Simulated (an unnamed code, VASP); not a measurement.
## Two plane-wave programs on Zr3H

```
Zr H
1.0
     1.52697   -5.28032    0.00000
     1.52697    5.28032    0.00000
     0.00000    0.00000    8.82391
Zr H
6 2
Direct
  0.38395 0.61605 0.25000
  0.12338 0.87662 0.42296
  0.12338 0.87662 0.07704
  0.61605 0.38395 0.75000
  0.87662 0.12338 0.57704
  0.87662 0.12338 0.92296
  0.71223 0.28777 0.25000
  0.28777 0.71223 0.75000
```

Alike in both runs: functional PBE; k mesh 5 × 5 × 2; occupations gaussian, width 0.2 eV; no spin polarisation.

The unnamed code relaxed the structure, and its values are those at the end. VASP's run is a single point on that final structure, the one shown.

|  | VASP | unnamed code |
| --- | --- | --- |
| version | VASP 6.6.1 | unnamed code |
| potentials or method | VASP PAW PBE potentials, release 64 (Zr_sv, H) | scalar-relativistic, plane waves, PAW |
| plane-wave cutoff (eV) | 520 | 420 |
| valence electrons in the cell | 74 | 74 |

|  | VASP | unnamed code | unnamed code less VASP |
| --- | --- | --- | --- |
| gap on the k mesh at the Fermi level (eV) | none | none | - |
| pressure (GPa) | -0.1 | -0.1 | -0.01 |
| rms of the force components (eV/Å) | 0.027 | 0.027 | 0.0000 |

A gap of «none» marks a metal or a gap that the smearing closes. The functional is the same, so the differences come from potentials, cutoffs and numerics.

The k mesh is coarse, so the values compare programs but aren't converged.

Time and hardware:

|  | unnamed code | VASP |
| --- | --- | --- |
| wall time | 27 s | not given |
| run on | 1 thread | 1 core |
| processor | Intel Xeon 6975P-C (Granite Rapids) | Intel Xeon Platinum 8488C (Sapphire Rapids) |
| launch command | `dft run input.yaml --threads 1 --pin off --max-ram 2560MiB --backend cpu --events-out ev --progress --plain --runs-dir out` | `mpirun -np 1 vasp_std > vasp.out` |

Each run was timed once on a host shared with other jobs, which can slow it. The unnamed code's time covers its whole relaxation, of 7 steps. The unnamed code was a development build. These times show the scale of the cost.
